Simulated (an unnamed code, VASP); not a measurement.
Two plane-wave programs on SiO2

Contents of INCAR:

```
SYSTEM = SiO2
PREC = Accurate
ENCUT = 600
EDIFF = 1E-6
ISMEAR = 0
SIGMA = 0.05
LREAL = .False.
LASPH = .True.
NELM = 120
ALGO = Normal
ISIF = 2
LWAVE = .False.
LCHARG = .False.
GGA = PE
NBANDS = 25
GGA_COMPAT = .False.
```

Contents of KPOINTS:

```
regular mesh
0
Gamma
  6 6 6
  0 0 0
```

File POSCAR:

```
SiO2
1.0
   -2.5133693064      2.5133693064      3.6893905427
    2.5133693064     -2.5133693064      3.6893905427
    2.5133693064      2.5133693064     -3.6893905427
Si O
2 4
Direct
    0.0000000000      0.0000000000      0.0000000000
    0.7500000000      0.2500000000      0.5000000000
    0.9548383759      0.4866243257      0.7837131511
    0.3750000000      0.2170112748      0.3420112748
    0.7829887252      0.1250000000      0.1579887252
    0.8750000000      0.0329887252      0.6579887252
```

Input for the unnamed code:

```yaml
crystal:
  lattice:
    - [-2.5133693064, 2.5133693064, 3.6893905427]
    - [2.5133693064, -2.5133693064, 3.6893905427]
    - [2.5133693064, 2.5133693064, -3.6893905427]
  atoms:
    - { symbol: Si, position: [0.0, 0.0, 0.0] }
    - { symbol: Si, position: [0.75, 0.25, 0.5] }
    - { symbol: O, position: [0.9548383759, 0.4866243257, 0.7837131511] }
    - { symbol: O, position: [0.375, 0.2170112748, 0.3420112748] }
    - { symbol: O, position: [0.7829887252, 0.125, 0.1579887252] }
    - { symbol: O, position: [0.875, 0.0329887252, 0.6579887252] }
basis:
  ecutwfc: 420
kpoints:
  mp_grid: { grid: [6, 6, 6] }
hamiltonian:
  xc: pbe
scf:
  occupations: { method: gaussian, width: 0.05 }
output:
  forces: true
  stress: true
  eigenvalues: true
```

Alike in both runs: task single point; functional PBE; k mesh 6 × 6 × 6; occupations gaussian, width 0.05 eV; no spin polarisation.

```csv
,VASP,unnamed code
version,VASP 6.6.1,unnamed code
potentials or method,"VASP PAW PBE potentials, release 64 (Si, O)","scalar-relativistic, plane waves, PAW"
plane-wave cutoff (eV),600,420
valence electrons in the cell,32,32
```

```tsv
	VASP	unnamed code	unnamed code less VASP
gap on the k mesh at the Fermi level (eV)	3.81	3.83	+0.028
least direct gap on the mesh (eV)	3.81	3.83	+0.028
rms of the force components (eV/Å)	17.986	19.612	+1.6263
```

Atom by atom the forces differ by 1.642 eV/Å (rms over components). The functional is the same, so the differences come from potentials, cutoffs and numerics.

Cost of the runs:

|  | unnamed code | VASP |
| --- | --- | --- |
| wall time | 18 s | not given |
| run on | 1 thread | 1 core |
| processor | Arm Neoverse V2 | virtual AMD Turin |
| launch command | `dft run input.yaml --threads 1 --pin off --max-ram 2560MiB --backend cpu --events-out ev --progress --plain --runs-dir out` | `mpirun -np 1 vasp_std > vasp.out` |

Each run was timed once on a host shared with other jobs, which can slow it. A time includes anything else that the run computed. The unnamed code was a development build.
